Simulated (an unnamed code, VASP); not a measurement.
# TaN in VASP and in the unnamed code

INCAR

```
PREC     = Accurate       # precision mode
ENCUT    = 600            # plane-wave cutoff, eV
EDIFF    = 1E-6           # SCF threshold, eV
ISMEAR   = 0              # smearing method
SIGMA    = 0.1            # smearing width, eV
LREAL    = F              # projectors in reciprocal space
LASPH    = T              # aspherical terms in the spheres
NELM     = 100            # most SCF steps
ALGO     = Normal         # electronic algorithm
ISIF     = 3              # what is computed and relaxed
LWAVE    = F              # write WAVECAR
LCHARG   = F              # write CHGCAR
GGA      = PE             # functional
IBRION   = 2              # ionic algorithm
NSW      = 80             # ionic steps
EDIFFG   = -0.05          # ionic threshold
```

Contents of KPOINTS:

```
Automatic mesh
0
Gamma
  12 12 8
```

File POSCAR:

```
TaN
1.0
    2.8748595506      0.0000000000      0.0000000000
   -1.4374297753      2.4897014031      0.0000000000
    0.0000000000      0.0000000000      2.7762164869
Ta N
1 1
Direct
    0.6666666667      0.3333333333      0.0000000000
    0.3333333333      0.6666666667      0.5000000000
```

Input for the unnamed code:

```yaml
crystal:
  lattice:
    - [2.8748595497, 0.0, 0.0]
    - [-1.4374297749, 2.4897014023, 0.0]
    - [0.0, 0.0, 2.776216486]
  atoms:
    - { symbol: Ta, position: [0.6666666667, 0.3333333333, 0.0] }
    - { symbol: "N", position: [0.3333333333, 0.6666666667, 0.5] }
basis:
  ecutwfc: 420
kpoints:
  mp_grid: { grid: [12, 12, 8] }
hamiltonian:
  xc: pbe
scf:
  occupations: { method: gaussian, width: 0.1 }
output:
  forces: true
  stress: true
  eigenvalues: true
relax:
  adjacent_minimum: "off"
  f_tol: 0.05
  max_steps: 60
  cell: { stress_tol: 0.5 }
```

Alike in both runs: task relaxation of cell and atoms; functional PBE; k mesh 12 × 12 × 8; occupations gaussian, width 0.1 eV; no spin polarisation.

```csv
,VASP,unnamed code
version,VASP 6.6.1,unnamed code
potentials or method,"VASP PAW PBE potentials, release 64 (Ta_pv, N), cutoff 600 eV","scalar-relativistic, plane waves, PAW"
valence electrons in the cell,16,18
```

```csv
,VASP,unnamed code,unnamed code less VASP
"gap on the k mesh at the Fermi level, each at its own relaxed structure (eV)",none,none,-
relaxed volume (Å³/atom),10.93,10.92,-0.013
relaxed length of the cell vector where the two differ most (Å),2.951,2.950,-0.0012
```

A gap of «none» marks a metal or a gap that the smearing closes. VASP's potentials hold 16 valence electrons a cell and the unnamed code's 18, so a difference there can come from the potentials and not from the codes.

Neither program's run includes spin-orbit coupling.

Run times:

- unnamed code: 48 s of wall time on 1 thread of an Intel Xeon at 2.5 GHz (Skylake/Cascade Lake), started by `dft run input.yaml --threads 1 --pin off --max-ram 2560MiB --backend cpu --events-out ev --progress --plain --runs-dir out`.

Each time is that of a single run on a host shared with other jobs, which can slow it. The unnamed code's time covers its whole relaxation, of 8 steps. The unnamed code was a development build.
